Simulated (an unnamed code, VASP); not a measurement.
Two plane-wave programs on Mo4Rh3

```xyz
7
Lattice="5.0321 0.0000 0.0000 0.0000 5.0321 0.0000 0.0000 0.0000 5.0321" Properties=species:S:1:pos:R:3 pbc="T T T"
Mo    2.5160    0.0000    0.0000
Mo    0.0000    2.5160    0.0000
Mo    0.0000    0.0000    2.5160
Mo    2.5160    2.5160    2.5160
Rh    0.0000    2.5160    2.5160
Rh    2.5160    0.0000    2.5160
Rh    2.5160    2.5160    0.0000
```

Alike in both runs: functional PBE; k mesh 8 × 8 × 8; occupations gaussian, width 0.1 eV; no spin polarisation.

The unnamed code relaxed the structure, and its values are those at the end. VASP's run is a single point on that final structure, the one shown.

|  | VASP | unnamed code |
| --- | --- | --- |
| version | VASP 6.6.1 | unnamed code |
| potentials or method | VASP PAW PBE potentials, release 64 (Mo_sv, Rh_pv) | scalar-relativistic, plane waves, PAW |
| plane-wave cutoff (eV) | 520 | 420 |
| valence electrons in the cell | 101 | 107 |

```tsv
	VASP	unnamed code	unnamed code less VASP
gap on the k mesh at the Fermi level (eV)	none	none	-
pressure (GPa)	0.3	0.0	-0.23
```

A gap of «none» marks a metal or a gap that the smearing closes. VASP's potentials hold 101 valence electrons a cell and the unnamed code's 107, so a difference there can come from the potentials and not from the codes.

Cost of the runs:

- unnamed code: 26 s of wall time on 1 thread of an Intel Xeon at 2.6 GHz (Ice Lake), started by `dft run input.yaml --threads 1 --pin off --max-ram 2560MiB --backend cpu --events-out ev --progress --plain --runs-dir out`.

Each run was timed once on a shared host, so it is rough. The unnamed code's time covers its whole relaxation, of 2 steps. The unnamed code was a development build. These times show the scale of the cost.
